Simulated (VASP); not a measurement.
# Si2Ni (fluorite type) (Fm-3m) in VASP: notebook, part 2 of 2

VASP 6.6.1.

## (5) Relaxation of cell and atoms, PBE, target pressure 55 GPa, at which the enthalpy is minimised

INCAR

```
SYSTEM = Si2Ni
PREC = Accurate
ENCUT = 600
EDIFF = 1E-7
ISMEAR = -1
SIGMA = 0.1
LREAL = .False.
LASPH = .True.
NELM = 80
ALGO = Normal
ISIF = 3
LWAVE = .False.
LCHARG = .False.
GGA = PE
IBRION = 2
NSW = 32
EDIFFG = -0.005
PSTRESS = 550.0
```

KPOINTS

```
Automatic mesh
0
Gamma
  11 11 11
  0 0 0
```

POSCAR

```
Si2Ni
1.0
    0.0000000000      2.5262520053      2.5262520053
    2.5262520053      0.0000000000      2.5262520053
    2.5262520053      2.5262520053      0.0000000000
Ni Si
1 2
Direct
    0.0000000000      0.0000000000      0.0000000000
    0.2500000000      0.2500000000      0.2500000000
    0.7500000000      0.7500000000      0.7500000000
```

Potentials or basis: VASP PAW PBE potentials, release 64 (Ni, Si).

Started as:

```
$ cat potpaw_PBE.64/Ni/POTCAR potpaw_PBE.64/Si/POTCAR > POTCAR
$ mpirun -np 1 vasp_std > vasp.out
```

OUTCAR:

```text
SYSTEM = Si2Ni
   PREC = Accurate
   ENCUT = 600
   EDIFF = 1E-7
   ISMEAR = -1
   LREAL = .False.
   LASPH = .True.
   NELM = 80
   ISIF = 3
   GGA = PE
   IBRION = 2
   NSW = 32
   EDIFFG = -0.005
   PSTRESS = 550.0

 ion  position               nearest neighbor table
   1  0.000  0.000  0.000-   3 2.19   3 2.19   3 2.19   2 2.19   3 2.19   2 2.19   2 2.19   2 2.19

   2  0.250  0.250  0.250-   1 2.19   1 2.19   1 2.19   1 2.19   3 2.53   3 2.53   3 2.53   3 2.53
                             3 2.53   3 2.53
   3  0.750  0.750  0.750-   1 2.19   1 2.19   1 2.19   1 2.19   2 2.53   2 2.53   2 2.53   2 2.53
                             2 2.53   2 2.53

  LATTYP: Found a face centered cubic cell.
 ALAT       =     5.0525040106

  Lattice vectors:

 A1 = (   0.0000000000,   2.5262520053,   2.5262520053)
 A2 = (   2.5262520053,   0.0000000000,   2.5262520053)
 A3 = (   2.5262520053,   2.5262520053,   0.0000000000)

Analysis of symmetry for initial positions (statically):
=====================================================================
 Subroutine PRICEL returns:
 Original cell was already a primitive cell.

 Routine SETGRP: Setting up the symmetry group for a
 face centered cubic supercell.

 Subroutine GETGRP returns: Found 48 space group operations
 (whereof 48 operations were pure point group operations)
 out of a pool of 48 trial point group operations.

The static configuration has the point symmetry O_h .

Analysis of symmetry for dynamics (positions and initial velocities):
=====================================================================
 Subroutine PRICEL returns:
 Original cell was already a primitive cell.

 Routine SETGRP: Setting up the symmetry group for a
 face centered cubic supercell.

 Subroutine GETGRP returns: Found 48 space group operations
 (whereof 48 operations were pure point group operations)
 out of a pool of 48 trial point group operations.

The dynamic configuration has the point symmetry O_h .

 Subroutine INISYM returns: Found 48 space group operations
 (whereof 48 operations are pure point group operations),
 and found     1 'primitive' translations

----------------------------------------------------------------------------------------

                                     Primitive cell

  volume of cell :      32.2448

  direct lattice vectors                    reciprocal lattice vectors
     0.000000000  2.526252005  2.526252005    -0.197921664  0.197921664  0.197921664
     2.526252005  0.000000000  2.526252005     0.197921664 -0.197921664  0.197921664
     2.526252005  2.526252005  0.000000000     0.197921664  0.197921664 -0.197921664

  length of vectors
     3.572659848  3.572659848  3.572659848     0.342810378  0.342810378  0.342810378

  position of ions in fractional coordinates (direct lattice)
     0.000000000  0.000000000  0.000000000
     0.250000000  0.250000000  0.250000000
     0.750000000  0.750000000  0.750000000

  ion indices of the primitive-cell ions
   primitive index   ion index
                 1           1
                 2           2
                 3           3

----------------------------------------------------------------------------------------

 KPOINTS: Automatic mesh

[... 57 lines left out ...]
 SYSTEM =  Si2Ni
   PREC   = accura    normal or accurate (medium, high low for compatibility)
   ISTART =      0    job   : 0-new  1-cont  2-samecut
   ICHARG =      2    charge: 1-file 2-atom 10-const
   ISPIN  =      1    spin polarized calculation?
   LNONCOLLINEAR =      F non collinear calculations
   LSORBIT =      F    spin-orbit coupling
   LASPH  =      T    aspherical Exc in radial PAW
   ENCUT  =  600.0 eV  44.10 Ry    6.64 a.u.   7.14  7.14  7.14*2*pi/ulx,y,z
   NELM   =     80;   NELMIN=  2; NELMDL= -5     # of ELM steps
   EDIFF  = 0.1E-06   stopping-criterion for ELM
   LREAL  =      F    real-space projection
   EDIFFG = -.5E-02   stopping-criterion for IOM
   NSW    =     32    number of steps for IOM
   IBRION =      2    ionic relax: 0-MD 1-quasi-New 2-CG
   NFREE  =      1    steps in history (QN), initial steepest desc. (CG)
   ISIF   =      3    stress and relaxation
   ISYM   =      2    0-nonsym 1-usesym 2-fastsym
   POTIM  = 0.5000    time-step for ionic-motion
   TEBEG  =    0.0;   TEEND  =   0.0 temperature during run
   PSTRESS=  550.0 pullay stress
   NELECT =      18.0000    total number of electrons
   NUPDOWN=      -1.0000    fix difference up-down
   EMIN   =  10.00;   EMAX   =-10.00  energy-range for DOS
   EFERMI =   0.00;   METHOD = LEGACY
   ISMEAR =    -1;   SIGMA  =   0.10  broadening in eV -4-tet -1-fermi 0-gaus
   EFERMI_NEDOS =   21; number of points for ismear=-14 and -15
   IALGO  =     38    algorithm
   IMIX   =      4    mixing-type and parameters
     AMIX     =   0.40;   BMIX     =  1.00
     AMIX_MAG =   1.60;   BMIX_MAG =  1.00
  volume/ion in A,a.u.               =      10.75        72.53
  Fermi-wavevector in a.u.,A,eV,Ry     =   1.347966  2.547287 24.721960  1.817013
  Thomas-Fermi vector in A             =   2.475674
   LORBIT       =      0    0 simple, 1 ext, 2 COOP (PROOUT), +10 PAW based schemes
   GGA     = PE    functional components
   LHFCALC =     F    Hartree Fock is set to
   AEXX    =    0.0000 exact exchange contribution
   IVDW    =     0    specifies the selected vdW correction
   LEPSILON=     F    determine dielectric tensor
   LRPA    =     F    only Hartree local field effects (RPA)
 conjugate gradient relaxation of ions
 non-spin polarized calculation
  energy-cutoff  :      600.00
  volume of cell :       32.24
 maximum number of plane-waves:      1086
 NGX is ok and might be reduce to    30

--------------------------------------- Ionic step        1  -------------------------------------------

 number of electron      18.0000006 magnetization

 Free energy of the ion-electron system (eV)
  ---------------------------------------------------
  ext. energy  EPLUGINS =         0.00000000
  ---------------------------------------------------
  free energy    TOTEN  =       -16.26456542 eV

  energy without entropy =      -16.23921449  energy(sigma->0) =      -16.25188996

------------------------ aborting loop because EDIFF is reached ----------------------------------------

  FORCE on cell =-STRESS in cart. coord.  units (eV):
  Direction    XX          YY          ZZ          XY          YZ          ZX
  --------------------------------------------------------------------------------------
  -------------------------------------------------------------------------------------
  Total       10.9757711     10.9757711     10.9757711      0.0000000      0.0000000     -0.0000000
  in kB      545.3629294    545.3629294    545.3629294      0.0000000      0.0000000     -0.0000000
  external PRESSURE =      -4.6370706 kB  Pullay stress =     550.0000000 kB
[... 65 lines left out ...]
--------------------------------------- Ionic step        3  -------------------------------------------

 number of electron      18.0000006 magnetization

 Free energy of the ion-electron system (eV)
  ---------------------------------------------------
  ext. energy  EPLUGINS =         0.00000000
  ---------------------------------------------------
  free energy    TOTEN  =       -16.25036433 eV

  energy without entropy =      -16.22505669  energy(sigma->0) =      -16.23771051

 E-fermi :  13.9869     XC(G=0): -12.5547

 val. band max:       13.9798449932   @ k =   0.3636   0.2727   0.0000
 cond. band min:      14.0138827401   @ k =  -0.4545   0.3636   0.0000
 fundamental gap:      0.0340377468
 Fermi energy:        13.9869026527

 k-point     1 :       0.0000    0.0000    0.0000
  band No.  band energies     occupation
      1      -2.1843      2.00000
      2       7.0621      2.00000
      3       7.0621      2.00000
      4       7.0621      2.00000
      5       8.9481      2.00000
      6       8.9481      2.00000
      7      15.2797      0.00000
      8      15.5977      0.00000
      9      15.5977      0.00000
     10      15.5977      0.00000
     11      15.7668      0.00000
     12      15.7668      0.00000
     13      15.7668      0.00000
[... 354 lines left out ...]
  band No.  band energies     occupation
      1      -0.6873      2.00000
      2       5.5069      2.00000
      3       6.8500      2.00000
      4       7.6466      2.00000
      5       8.4774      2.00000
      6       9.1240      2.00000
      7      10.1778      2.00000
      8      11.0262      2.00000
      9      13.5811      1.96601
     10      15.7452      0.00000
     11      16.2443      0.00000
     12      17.2888      0.00000
     13      18.2244      0.00000

 [... further k-points ...]

------------------------ aborting loop because EDIFF is reached ----------------------------------------

  FORCE on cell =-STRESS in cart. coord.  units (eV):
  Direction    XX          YY          ZZ          XY          YZ          ZX
  --------------------------------------------------------------------------------------
  -------------------------------------------------------------------------------------
  Total       11.0609488     11.0609488     11.0609488     -0.0000000      0.0000000     -0.0000000
  in kB      550.3041286    550.3041286    550.3041286     -0.0000000      0.0000000     -0.0000000
  external PRESSURE =       0.3041286 kB  Pullay stress =     550.0000000 kB
[... 22 lines left out ...]
  energy  without entropy=      -16.2250566882  energy(sigma->0) =      -16.23771051

  enthalpy is  TOTEN    =        -5.1955284288 eV   P V=       11.0548359020

 reached required accuracy - stopping structural energy minimisation
```

OSZICAR:

```text
N       E                     dE             d eps       ncg     rms          rms(c)
DAV:   1     0.838562376542E+02    0.83856E+02   -0.90223E+03  1456   0.167E+03
DAV:   2    -0.131751464910E+02   -0.97031E+02   -0.91003E+02  1476   0.287E+02
DAV:   3    -0.184449227363E+02   -0.52698E+01   -0.51766E+01  1909   0.726E+01
[... 25 lines left out ...]
DAV:   3    -0.162504471302E+02    0.50573E-02   -0.18392E-02  1740   0.389E+00    0.854E-02
DAV:   4    -0.162503671836E+02    0.79947E-04   -0.40206E-04  1642   0.232E-01    0.193E-02
DAV:   5    -0.162503639280E+02    0.32557E-05   -0.18613E-05  2126   0.901E-02    0.806E-03
DAV:   6    -0.162503642310E+02   -0.30300E-06   -0.14621E-06  2239   0.213E-02    0.215E-03
DAV:   7    -0.162503643309E+02   -0.99902E-07   -0.12568E-07  1033   0.505E-03
   3 F= -.51955284E+01 E0= -.51828746E+01  d E =-.580546E-04
```

CONTCAR:

```text
Si2Ni
   1.00000000000000
     0.0000000000000000    2.5251667715223745    2.5251667715223745
     2.5251667715223745   -0.0000000000000000    2.5251667715223745
     2.5251667715223745    2.5251667715223745   -0.0000000000000000
  Ni              Si
     1     2
Direct
     0.0000000000000000    0.0000000000000000    0.0000000000000000
     0.2500000000000000    0.2500000000000000    0.2500000000000000
     0.7500000000000000    0.7500000000000000    0.7500000000000000

  0.00000000E+00  0.00000000E+00  0.00000000E+00
  0.00000000E+00  0.00000000E+00  0.00000000E+00
  0.00000000E+00  0.00000000E+00  0.00000000E+00
```

Wall time 35 s (1 thread of Intel Xeon 6975P-C (Granite Rapids), shared host); peak memory 0.19 GiB.

What came out:

- Free energy: -16.2504 eV
- Relaxed volume: 10.73 Å³/atom
- Relaxed cell: a = 3.571 Å, b = 3.571 Å, c = 3.571 Å, α = 60.00°, β = 60.00°, γ = 60.00°
- Space group after relaxing (to 0.1 Å): Fm-3m (No. 225)
- Energy change on relaxing (the run minimises the enthalpy): +4.7 meV/atom
- Ionic steps: 3
- Pressure after relaxing: 55.0 GPa
- Band gap on the k mesh: zero (bands 9 and 10 overlap by 1.92 eV)

The path:
| step | energy change (eV) | largest force (eV/Å) | pressure (GPa) | volume (Å³) |
| --- | --- | --- | --- | --- |
| 1 | 0.0000 | 0.0000 | 54.54 | 32.24 |
| 2 | 0.0501 | 0.0000 | 56.26 | 32.10 |
| 3 | 0.0142 | 0.0000 | 55.03 | 32.20 |

Final structure:
```xyz
3
Lattice="0.0000 2.5252 2.5252 2.5252 0.0000 2.5252 2.5252 2.5252 0.0000" Properties=species:S:1:pos:R:3 pbc="T T T"
Ni    0.0000    0.0000    0.0000
Si    1.2626    1.2626    1.2626
Si    3.7878    3.7878    3.7878
```

Caveat: the cell is relaxed towards a set pressure, so the run minimises the enthalpy, not the energy. Spin polarisation is off, so any magnetic state and its effect on volume and gap are missing.

## (6) Single point, PBE (10.76 Å³/atom)

INCAR

```
SYSTEM = Si2Ni
PREC = Accurate
ENCUT = 600
EDIFF = 1E-6
ISMEAR = -1
SIGMA = 0.1
LREAL = .False.
LASPH = .True.
NELM = 120
ALGO = Normal
ISIF = 2
LWAVE = .False.
LCHARG = .False.
GGA = PE
NBANDS = 16
GGA_COMPAT = .False.
```

KPOINTS

```
regular mesh
0
Gamma
  11 11 11
  0 0 0
```

POSCAR

```
Si2Ni
1.0
    0.0000000000      2.5272167572      2.5272167572
    2.5272167572      0.0000000000      2.5272167572
    2.5272167572      2.5272167572      0.0000000000
Ni Si
1 2
Direct
    0.0000000000      0.0000000000      0.0000000000
    0.2500000000      0.2500000000      0.2500000000
    0.7500000000      0.7500000000      0.7500000000
```

Potentials or basis: VASP PAW PBE potentials, release 64 (Ni, Si).

Started as:

```
$ cat potpaw_PBE.64/Ni/POTCAR potpaw_PBE.64/Si/POTCAR > POTCAR
$ mpirun -np 1 vasp_std > vasp.out
```

Wall time 29 s (1 thread of AMD EPYC 7R13 (Zen 3), shared host); peak memory 0.16 GiB.

It converged, with:

| Quantity | Value |
| --- | --- |
| Free energy | -16.2771 eV |
| Pressure | 54.1 GPa |
| Band gap on the k mesh | zero (bands 9 and 10 overlap by 1.93 eV) |

Levels at points of the mesh, in eV from the Fermi level:
```tsv
k point	band 7	band 8	band 9	band 10	band 11	band 12
(0.00, 0.00, 0.00)	1.27	1.62	1.62	1.62	1.78	1.78
```

Caveat: the cell stands under pressure. Spin polarisation is off, so any magnetic state and its effect on volume and gap are missing.

## (7) Overview

```csv
task,cell,cutoff (eV),gap on the mesh (eV),pressure (GPa)
single point,"a = 3.573 Å, angles 60.0°, 3 atoms",520,none,54.6
single point,"a = 3.572 Å, angles 60.0°, 3 atoms",520,none,54.7
relaxation of cell and atoms,"relaxed to 55 GPa from a = 3.574 Å, angles 60.0°, 3 atoms",600,none,54.9
relaxation of cell and atoms,"relaxed to 55 GPa from a = 3.573 Å, angles 60.0°, 3 atoms",600,none,55.0
single point,"a = 3.574 Å, angles 60.0°, 3 atoms",600,none,54.1
```

Alike in all rows: level PBE; potentials or basis VASP PAW PBE potentials, release 64 (Ni, Si); no spin polarisation; k mesh 11 × 11 × 11; smearing fermi-dirac 0.1 eV.

Caveats: the cell stands under pressure (at least some runs); the cell is relaxed towards a set pressure, so the run minimises the enthalpy, not the energy (at least some runs).

Total energies depend on the potentials used, so only differences within one code and one set of settings carry meaning.

The gap in the log of VASP goes by the Fermi energy; the results here count the filled bands.